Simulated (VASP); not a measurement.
Co:

```
Co
1.0
     2.49371    0.00000    0.00000
    -1.24686    2.15962    0.00000
     0.00000    0.00000    4.03009
Co
2
Direct
  0.33333 0.66667 0.25000
  0.66667 0.33333 0.75000
```

Program: VASP 6.6.1. Alike in all runs: task single point; level PBE; potentials or basis VASP PAW PBE potentials, release 64 (Co); cell as given; k mesh 20 × 20 × 12; cutoff (eV) 520; smearing gaussian 0.05 eV.

Question: Order these runs on this cell by their pressure, lowest first.
A. spin collinear, ferromagnetic start
B. spin collinear, antiferromagnetic start
C. spin off

Answer: C (-11.7 GPa), B (-7.2 GPa), A (-0.8 GPa).

Caveats: the cell stands under tension (at least some runs); the antiferromagnetic order is the one typed at the start, and another may lie lower (at least some runs).

Cost: 3 timed runs behind this (PBE single point; inputs of 2 atoms) took 86 s to 4 min of wall time each, on one MPI rank of Intel Xeon Platinum 8488C (Sapphire Rapids). The hosts were shared with other jobs, which can slow a run.
